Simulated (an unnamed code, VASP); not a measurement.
# Sn, level by level in two programs

```
CELL_PARAMETERS angstrom
-1.72654 1.77555 2.33834
1.72654 -1.77555 2.33834
1.72654 1.77555 -2.33834
ATOMIC_POSITIONS crystal
Sn 0.00000 0.00000 0.00000
```

Single points on this cell with VASP 6.6.1 and the unnamed code. Each row is one pair of runs. Alike in all rows: spin: off; k mesh: 11 × 11 × 11; VASP's potentials, cutoff: VASP PAW PBE potentials, release 64 (Sn_d), 520 eV; the unnamed code's potentials, cutoff: unnamed-code PAW, 420 eV.

```csv
level,smearing,"gap on the k mesh at the Fermi level (eV), VASP","gap on the k mesh at the Fermi level (eV), the unnamed code","pressure (GPa), VASP","pressure (GPa), the unnamed code"
PBE,"gaussian, width 0.019 eV",none,none,-1.1,-1.0
PBE,"gaussian, width 0.021 eV",none,none,-1.1,-1.0
PBE,"gaussian, width 0.024 eV",none,none,-1.1,-1.0
PBE,"gaussian, width 0.025 eV",none,none,-1.1,-1.0
```

Pressure (GPa): the two programs differ by at most 0.07.

A gap of «none» marks a metal or a gap that the smearing closes.

Wall times: PBE single point in the unnamed code (4 runs), 2.1 to 2.2 s each on 2 threads of Arm Neoverse V2. Each time covers all that its run computed. The hosts were shared, and the unnamed code was a development build.
